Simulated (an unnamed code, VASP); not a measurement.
# Te2Mo in VASP and in the unnamed code

```
CELL_PARAMETERS angstrom
3.51820 0.00000 0.00000
-1.75910 3.04685 0.00000
0.00000 0.00000 13.97360
ATOMIC_POSITIONS crystal
Te 0.33333 0.66667 0.62100
Te 0.66667 0.33333 0.12100
Te 0.33333 0.66667 0.87900
Te 0.66667 0.33333 0.37900
Mo 0.33333 0.66667 0.25000
Mo 0.66667 0.33333 0.75000
```

Alike in both runs: task single point; functional PBE; k mesh 6 × 6 × 2; occupations gaussian, width 0.05 eV; collinear spin; Hubbard terms Mo d U = 4.0 eV.

```csv
,VASP,unnamed code
version,VASP 6.6.1,unnamed code
potentials or method,"VASP PAW PBE potentials, release 64 (Te, Mo_sv)","scalar-relativistic, plane waves, PAW"
plane-wave cutoff (eV),500,420
valence electrons in the cell,52,92
```

```csv
,VASP,unnamed code,unnamed code less VASP
gap on the k mesh at the Fermi level (eV),0.80,0.89,+0.093
least direct gap on the mesh (eV),1.05,0.97,-0.073
pressure (GPa),4.3,2.4,-1.87
"traceless stress, the component that is largest in VASP (GPa)",0.81,0.31,-0.505
rms of the force components (eV/Å),0.189,0.051,-0.1380
```

The programs project onto different local orbitals, so the same U acts differently, and such runs can settle in different states. Atom by atom the forces differ by 0.138 eV/Å (rms over components). VASP's potentials hold 52 valence electrons a cell and the unnamed code's 92, so a difference there can come from the potentials and not from the codes. The unnamed code's warnings: seeded moment not kept, specified occupation not kept, symmetry narrowed by occupation matrices.

Spin-orbit coupling is off throughout.

Cost of the runs:

- unnamed code: 193 s of wall time on 4 threads of an Arm Neoverse V2, started by `dft run input.yaml --threads 4 --pin off --max-ram 6144MiB --backend cpu --events-out ev --progress --plain --runs-dir out`.

Each time is that of a single run on a shared host, so it is rough. A time includes anything else that the run computed. The unnamed code was a development build.
